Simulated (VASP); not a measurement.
Here is a VASP 6.6.1 calculation.

INCAR

```
PREC     = Accurate       # precision mode
ENCUT    = 500            # plane-wave cutoff, eV
EDIFF    = 1E-6           # SCF threshold, eV
ISMEAR   = -1             # smearing method
SIGMA    = 0.1            # smearing width, eV
LREAL    = False          # projectors in reciprocal space
LASPH    = True           # aspherical terms in the spheres
NELM     = 120            # most SCF steps
ALGO     = Normal         # electronic algorithm
ISIF     = 2              # what is computed and relaxed
LWAVE    = False          # write WAVECAR
LCHARG   = False          # write CHGCAR
GGA      = RE             # functional
IVDW     = 12             # dispersion correction
NBANDS   = 12             # bands
GGA_COMPAT= False
```

Contents of KPOINTS:

```
Automatic mesh
0
Gamma
  12 12 12
```

File POSCAR:

```
Ta
1.0
   -1.6360332721      1.6360332721      1.6360332721
    1.6360332721     -1.6360332721      1.6360332721
    1.6360332721      1.6360332721     -1.6360332721
Ta
1
Direct
    0.0000000000      0.0000000000      0.0000000000
```

Potentials or basis: VASP PAW PBE potentials, release 64 (Ta_pv).

The run is started by

```bash
$ cat potpaw_PBE.64/Ta_pv/POTCAR > POTCAR
$ mpirun -np 1 vasp_std > vasp.out
```

Question: Estimate the dispersion energy per atom.

Answer: -1.211 eV.

Question: Predict the band gap on the k mesh.

Answer: Zero (an odd number of electrons rules out a gap without spin polarisation).

Question: Predict the pressure.

Answer: 0.1 GPa.

Caveat: the dispersion term is far too large for a dense solid, which distorts pressure and volume; the PAW data sets were made with another functional, which shifts forces and pressure a little; spin-orbit coupling is left out, which moves the levels of the heavy elements.

The revPBE+D3(BJ) single point behind this needed 20 s (wall time) on one MPI rank of Intel Xeon 8259CL. The host was shared with other jobs.
